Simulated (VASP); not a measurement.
Wanted: the native input for a VASP 6.6.1 run.

```
Task                   : single point
Functional             : PBE
Potentials or basis    : VASP PAW PBE potentials, release 64 (Tm_3, F), 4f in core
Cutoff                 : 600 eV
k mesh                 : 12 × 12 × 12
Occupations            : gaussian, width 0.1 eV
Spin                   : no spin polarisation
Dipole correction      : no
Further INCAR settings : ALGO = Normal; EDIFF = 1e-06; NBANDS = 25
```

The structure of Tm3F lies in POSCAR:

```
Tm3F
1.0
    0.0000000000      3.7493852018      3.7493852018
    3.7493852018      0.0000000000      3.7493852018
    3.7493852018      3.7493852018      0.0000000000
Tm F
3 1
Direct
    0.2500000000      0.2500000000      0.2500000000
    0.7500000000      0.7500000000      0.7500000000
    0.0000000000      0.0000000000      0.0000000000
    0.5000000000      0.5000000000      0.5000000000
```

The cell was generated, and may not be a known phase.

These files were run (other wordings do the same):

INCAR

```
ALGO = Normal
EDIFF = 1E-6
ENCUT = 600
GGA = PE
GGA_COMPAT = False
ISIF = 2
ISMEAR = 0
LASPH = True
LCHARG = True
LELF = True
LMAXMIX = 6
LREAL = False
LVHAR = True
LWAVE = False
NBANDS = 25
NELM = 200
PREC = Accurate
SIGMA = 0.1
```

KPOINTS

```
k-points
0
Gamma
  12 12 12
```

Potentials or basis: VASP PAW PBE potentials, release 64 (Tm_3, F), 4f in core.

Command:

```bash
$ cat potpaw_PBE.64/Tm_3/POTCAR potpaw_PBE.64/F/POTCAR > POTCAR
$ mpirun -np 1 vasp_std > vasp.out
```

Results of the run:

- Pressure: 0.4 GPa
- Band gap on the k mesh: zero (bands 17 and 18 overlap by 0.84 eV)

Caveat: spin-orbit coupling is left out, which moves the levels of the heavy elements; the 4f electrons are frozen in the core, so they carry no moment and show no levels; the run has no spin polarisation.

It took 3.1 min on 1 thread of Intel(R) Xeon(R) 6975P-C (Granite Rapids), on a shared host, peak memory 0.37 GiB.
